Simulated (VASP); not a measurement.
# W (Im-3m) in VASP: further runs

The runs below take W through single point, with LDA.

All numbers are computed with VASP 6.6.1; they aren't measurements. Logs are shortened: lines on timing, memory, paths and dates and some standing lists are left out, and cuts for length are marked.

## 1. The cell of the first run

The structure is cubic, space group Im-3m (No. 229). The conventional cell has a = 3.072 Å, b = 3.072 Å, c = 3.072 Å, α = 90.00°, β = 90.00°, γ = 90.00°. Within 3.5 Å of W (site symmetry m-3m) lie 14 W at 2.66 to 3.07 Å.

## 2. Single point, LDA (14.49 Å³/atom)

INCAR reads:

```
PREC     = Accurate       # precision mode
ENCUT    = 500            # plane-wave cutoff, eV
EDIFF    = 1E-6           # SCF threshold, eV
ISMEAR   = 0              # smearing method
SIGMA    = 0.1            # smearing width, eV
LREAL    = F              # projectors in reciprocal space
LASPH    = T              # aspherical terms in the spheres
NELM     = 120            # most SCF steps
ALGO     = Normal         # electronic algorithm
ISIF     = 2              # what is computed and relaxed
LWAVE    = F              # write WAVECAR
LCHARG   = T              # write CHGCAR
LELF     = T              # ELF
LVHAR    = T            
NBANDS   = 13             # bands
GGA_COMPAT= F
```

KPOINTS reads:

```
Automatic mesh
0
Gamma
  18 18 18
```

POSCAR reads:

```
W
1.0
   -1.5359332340      1.5359332340      1.5359332340
    1.5359332340     -1.5359332340      1.5359332340
    1.5359332340      1.5359332340     -1.5359332340
W
1
Direct
    0.0000000000      0.0000000000      0.0000000000
```

Potentials or basis: VASP PAW LDA potentials, release 64 (W_sv).

Started as:

```console
$ cat potpaw_LDA.64/W_sv/POTCAR > POTCAR
$ mpirun -np 1 vasp_std > vasp.out
```

OUTCAR:

```text
PREC = Accurate
   ENCUT = 500
   EDIFF = 1E-6
   ISMEAR = 0
   LREAL = F
   LASPH = T
   NELM = 120
   ISIF = 2

 ion  position               nearest neighbor table
   1  0.000  0.000  0.000-

  LATTYP: Found a body centered cubic cell.
 ALAT       =     3.0718664680

  Lattice vectors:

 A1 = (  -1.5359332340,   1.5359332340,   1.5359332340)
 A2 = (   1.5359332340,  -1.5359332340,   1.5359332340)
 A3 = (   1.5359332340,   1.5359332340,  -1.5359332340)

Analysis of symmetry for initial positions (statically):
=====================================================================
 Subroutine PRICEL returns:
 Original cell was already a primitive cell.

 Routine SETGRP: Setting up the symmetry group for a
 body centered cubic supercell.

 Subroutine GETGRP returns: Found 48 space group operations
 (whereof 48 operations were pure point group operations)
 out of a pool of 48 trial point group operations.

The static configuration has the point symmetry O_h .

Analysis of symmetry for dynamics (positions and initial velocities):
=====================================================================
 Subroutine PRICEL returns:
 Original cell was already a primitive cell.

 Routine SETGRP: Setting up the symmetry group for a
 body centered cubic supercell.

 Subroutine GETGRP returns: Found 48 space group operations
 (whereof 48 operations were pure point group operations)
 out of a pool of 48 trial point group operations.

The dynamic configuration has the point symmetry O_h .

 Subroutine INISYM returns: Found 48 space group operations
 (whereof 48 operations are pure point group operations),
 and found     1 'primitive' translations

----------------------------------------------------------------------------------------

                                     Primitive cell

  volume of cell :      14.4936

  direct lattice vectors                    reciprocal lattice vectors
    -1.535933234  1.535933234  1.535933234     0.000000000  0.325534984  0.325534984
     1.535933234 -1.535933234  1.535933234     0.325534984  0.000000000  0.325534984
     1.535933234  1.535933234 -1.535933234     0.325534984  0.325534984  0.000000000

  length of vectors
     2.660314398  2.660314398  2.660314398     0.460375989  0.460375989  0.460375989

  position of ions in fractional coordinates (direct lattice)
     0.000000000  0.000000000  0.000000000

  ion indices of the primitive-cell ions
   primitive index   ion index
                 1           1

----------------------------------------------------------------------------------------

 KPOINTS: Automatic mesh

Automatic generation of k-mesh.
 Grid dimensions read from file:
 generate k-points for:   18   18   18

 Generating k-lattice:

  Cartesian coordinates                     Fractional coordinates (reciprocal lattice)
     0.000000000  0.018085277  0.018085277     0.055555556  0.000000000  0.000000000
     0.018085277  0.000000000  0.018085277     0.000000000  0.055555556  0.000000000
     0.018085277  0.018085277  0.000000000     0.000000000  0.000000000  0.055555556

  Length of vectors
     0.025576444  0.025576444  0.025576444

  Shift w.r.t. Gamma in fractional coordinates (k-lattice)
     0.000000000  0.000000000  0.000000000

 Subroutine IBZKPT returns following result:
 ===========================================

 Found    195 irreducible k-points:

 Following reciprocal coordinates:
            Coordinates               Weight
  0.000000  0.000000  0.000000      1.000000
  0.055556  0.000000  0.000000     12.000000
  0.111111  0.000000  0.000000     12.000000
  0.166667  0.000000  0.000000     12.000000
  0.222222  0.000000  0.000000     12.000000
  0.277778  0.000000  0.000000     12.000000
[... 16 lines left out ...]
  0.333333  0.111111  0.000000     48.000000
  0.388889  0.111111  0.000000     48.000000
 [... further k-points ...]
   k-points           NKPTS =    195   k-points in BZ     NKDIM =    195   number of bands    NBANDS=     13
   number of dos      NEDOS =    301   number of ions     NIONS =      1
   total plane-waves  NPLWV =   8000
   dimension x,y,z NGX =    20 NGY =   20 NGZ =   20
   dimension x,y,z NGXF=    40 NGYF=   40 NGZF=   40
   ions per type =               1
   NGX,Y,Z   is equivalent  to a cutoff of  12.50, 12.50, 12.50 a.u.
   NGXF,Y,Z  is equivalent  to a cutoff of  25.00, 25.00, 25.00 a.u.
 SYSTEM =  unknown system
   PREC   = accura    normal or accurate (medium, high low for compatibility)
   ISTART =      0    job   : 0-new  1-cont  2-samecut
   ICHARG =      2    charge: 1-file 2-atom 10-const
   ISPIN  =      1    spin polarized calculation?
   LNONCOLLINEAR =      F non collinear calculations
   LSORBIT =      F    spin-orbit coupling
   LASPH  =      T    aspherical Exc in radial PAW
   ENCUT  =  500.0 eV  36.75 Ry    6.06 a.u.   4.85  4.85  4.85*2*pi/ulx,y,z
   NELM   =    120;   NELMIN=  2; NELMDL= -5     # of ELM steps
   EDIFF  = 0.1E-05   stopping-criterion for ELM
   LREAL  =      F    real-space projection
   EDIFFG = 0.1E-04   stopping-criterion for IOM
   NSW    =      0    number of steps for IOM
   IBRION =     -1    ionic relax: 0-MD 1-quasi-New 2-CG
   NFREE  =      0    steps in history (QN), initial steepest desc. (CG)
   ISIF   =      2    stress and relaxation
   ISYM   =      2    0-nonsym 1-usesym 2-fastsym
   POTIM  = 0.5000    time-step for ionic-motion
   TEBEG  =    0.0;   TEEND  =   0.0 temperature during run
   PSTRESS=    0.0 pullay stress
   NELECT =      14.0000    total number of electrons
   NUPDOWN=      -1.0000    fix difference up-down
   EMIN   =  10.00;   EMAX   =-10.00  energy-range for DOS
   EFERMI =   0.00;   METHOD = LEGACY
   ISMEAR =     0;   SIGMA  =   0.10  broadening in eV -4-tet -1-fermi 0-gaus
   EFERMI_NEDOS =   21; number of points for ismear=-14 and -15
   IALGO  =     38    algorithm
   IMIX   =      4    mixing-type and parameters
     AMIX     =   0.40;   BMIX     =  1.00
     AMIX_MAG =   1.60;   BMIX_MAG =  1.00
  volume/ion in A,a.u.               =      14.49        97.81
  Fermi-wavevector in a.u.,A,eV,Ry     =   1.618298  3.058140 35.632142  2.618889
  Thomas-Fermi vector in A             =   2.712584
   LORBIT       =      0    0 simple, 1 ext, 2 COOP (PROOUT), +10 PAW based schemes
   GGA     = CA    functional components
   LHFCALC =     F    Hartree Fock is set to
   AEXX    =    0.0000 exact exchange contribution
   IVDW    =     0    specifies the selected vdW correction
   LEPSILON=     F    determine dielectric tensor
   LRPA    =     F    only Hartree local field effects (RPA)
 non-spin polarized calculation
 Gauss-broadening in eV      SIGMA  =   0.10
  energy-cutoff  :      500.00
  volume of cell :       14.49
 maximum number of plane-waves:       382
   NGX =  9   NGY =  9   NGZ =  9

 number of electron      13.9999995 magnetization

 Free energy of the ion-electron system (eV)
  ---------------------------------------------------
  ext. energy  EPLUGINS =         0.00000000
  ---------------------------------------------------
  free energy    TOTEN  =       -14.02278970 eV

  energy without entropy =      -14.01887837  energy(sigma->0) =      -14.02083403

 E-fermi :  12.6749     XC(G=0): -14.3389

 val. band max:       12.6654773555   @ k =  -0.1667   0.1667   0.1111
 cond. band min:      12.6768582612   @ k =  -0.4444   0.4444   0.0556
 fundamental gap:      0.0113809058
 Fermi energy:        12.6748815017

 k-point     1 :       0.0000    0.0000    0.0000
  band No.  band energies     occupation
      1     -60.9759      2.00000
      2     -24.6223      2.00000
      3     -24.6223      2.00000
      4     -24.6223      2.00000
      5       2.6549      2.00000
      6      11.2498      2.00000
      7      11.2498      2.00000
      8      11.2498      2.00000
      9      15.0785      0.00000
     10      15.0785      0.00000
     11      27.4368      0.00000
     12      27.4368      0.00000
     13      27.4368      0.00000

 k-point     2 :       0.0556    0.0000    0.0000
  band No.  band energies     occupation
      1     -60.9698      2.00000
      2     -24.6807      2.00000
      3     -24.6400      2.00000
      4     -24.6227      2.00000
      5       2.8238      2.00000
      6      11.1451      2.00000
      7      11.2275      2.00000
      8      11.4132      2.00000
      9      14.9034      0.00000
     10      15.0780      0.00000
     11      27.5868      0.00000
     12      27.7186      0.00000
     13      27.8788      0.00000

 k-point     3 :       0.1111    0.0000    0.0000
  band No.  band energies     occupation
      1     -60.9522      2.00000
      2     -24.8465      2.00000
      3     -24.6907      2.00000
      4     -24.6240      2.00000
      5       3.3078      2.00000
      6      10.8570      2.00000
      7      11.1302      2.00000
      8      11.8977      2.00000
      9      14.5372      0.00000
     10      15.0857      0.00000
     11      27.9739      0.00000
     12      28.5369      0.00000
     13      29.0207      0.00000
[... 305 lines left out ...]
 k-point    23 :       0.3333    0.1111    0.0000
  band No.  band energies     occupation
      1     -60.7877      2.00000
      2     -26.1468      2.00000
      3     -25.1752      2.00000
      4     -24.7121      2.00000
      5       6.3995      2.00000
      6       8.9754      2.00000
      7      11.5004      2.00000
      8      14.7984      0.00000
      9      16.1359      0.00000
     10      18.7641      0.00000
     11      25.7127      0.00000
     12      27.0040      0.00000
     13      32.0447      0.00000

 k-point    24 :       0.3889    0.1111    0.0000
  band No.  band energies     occupation
      1     -60.7708      2.00000
      2     -26.2651      2.00000
      3     -25.2332      2.00000
      4     -24.7146      2.00000
      5       6.3229      2.00000
      6       8.8196      2.00000
      7      12.3455      2.00000
      8      14.8986      0.00000
      9      16.4289      0.00000
     10      19.9560      0.00000
     11      24.8944      0.00000
     12      25.8574      0.00000
     13      30.9578      0.00000

 [... further k-points ...]
[... 5 lines left out ...]
  --------------------------------------------------------------------------------------
  -------------------------------------------------------------------------------------
  Total        2.3520560      2.3520560      2.3520560     -0.0000000      0.0000000     -0.0000000
  in kB      260.0047256    260.0047256    260.0047256     -0.0000000      0.0000000     -0.0000000
  external PRESSURE =     260.0047256 kB  Pullay stress =       0.0000000 kB

 VOLUME and BASIS-vectors are now :
 -----------------------------------------------------------------------------
  energy-cutoff  :      500.00
  volume of cell :       14.49
      direct lattice vectors                 reciprocal lattice vectors
    -1.535933234  1.535933234  1.535933234     0.000000000  0.325534984  0.325534984
     1.535933234 -1.535933234  1.535933234     0.325534984  0.000000000  0.325534984
     1.535933234  1.535933234 -1.535933234     0.325534984  0.325534984  0.000000000

 POSITION                                       TOTAL-FORCE (eV/Angst)
 -----------------------------------------------------------------------------------
      0.00000      0.00000      0.00000         0.000000     -0.000000      0.000000
 -----------------------------------------------------------------------------------
    total drift:                                0.000000     -0.000000      0.000000

  FREE ENERGIE OF THE ION-ELECTRON SYSTEM (eV)
  ---------------------------------------------------
  free  energy   TOTEN  =       -14.0227896971 eV

  energy  without entropy=      -14.0188783671  energy(sigma->0) =      -14.02083403
```

Run time: 16 s. Hardware: 1 thread of Intel Xeon 8481C, shared host; peak memory 0.15 GiB.

Results:

| Quantity | Value |
| --- | --- |
| Free energy | -14.0228 eV |
| Pressure | 26.0 GPa |
| Band gap on the k mesh | zero (bands 7 and 8 overlap by 7.25 eV) |

Caveat: the cell stands under pressure; spin-orbit coupling is left out, which moves the levels of the heavy elements.

## 3. Single point, LDA (14.03 Å³/atom)

This run uses another cell than the first one, of 14.03 Å³/atom.

INCAR reads:

```
PREC     = Accurate       # precision mode
ENCUT    = 500            # plane-wave cutoff, eV
EDIFF    = 1E-6           # SCF threshold, eV
ISMEAR   = 0              # smearing method
SIGMA    = 0.1            # smearing width, eV
LREAL    = False          # projectors in reciprocal space
LASPH    = True           # aspherical terms in the spheres
NELM     = 120            # most SCF steps
ALGO     = Normal         # electronic algorithm
ISIF     = 2              # what is computed and relaxed
LWAVE    = False          # write WAVECAR
LCHARG   = False          # write CHGCAR
GGA      = CA             # functional
NBANDS   = 13             # bands
GGA_COMPAT= False
```

KPOINTS is that of step 2.

POSCAR reads:

```
W
1.0
   -1.5194165428      1.5194165428      1.5194165428
    1.5194165428     -1.5194165428      1.5194165428
    1.5194165428      1.5194165428     -1.5194165428
W
1
Direct
    0.0000000000      0.0000000000      0.0000000000
```

Potentials or basis: VASP PAW LDA potentials, release 64 (W_sv).

Started as:

```console
$ cat potpaw_LDA.64/W_sv/POTCAR > POTCAR
$ mpirun -np 1 vasp_std > vasp.out
```

It took 19 s on 1 thread of Intel Xeon 8481C, shared host; peak memory 0.15 GiB.

Results (log left out):

* Free energy: -13.9262 eV
* Pressure: 41.0 GPa
* Band gap on the k mesh: zero (bands 7 and 8 overlap by 7.58 eV)

Levels at points of the mesh, in eV from the Fermi level:
| k point | band 3 | band 4 | band 5 | band 6 | band 7 | band 8 | band 9 | band 10 | band 11 | band 12 |
| --- | --- | --- | --- | --- | --- | --- | --- | --- | --- | --- |
| (0.00, 0.00, 0.00) | -37.21 | -37.21 | -10.20 | -1.50 | -1.50 | -1.50 | 2.47 | 2.47 | 14.81 | 14.81 |
| (0.50, 0.00, 0.00) | -37.83 | -37.23 | -7.11 | -4.24 | 1.36 | 2.47 | 3.58 | 7.30 | 11.85 | 13.24 |
| (0.50, 0.50, 0.50) | -38.54 | -38.54 | -6.92 | -6.92 | 6.08 | 6.08 | 6.08 | 9.42 | 9.42 | 9.42 |

Caveat: the cell stands under pressure; spin-orbit coupling is left out, which moves the levels of the heavy elements.

(Continued in part 2 of 2.)

The gap in the log of VASP goes by the Fermi energy; the results here count the filled bands.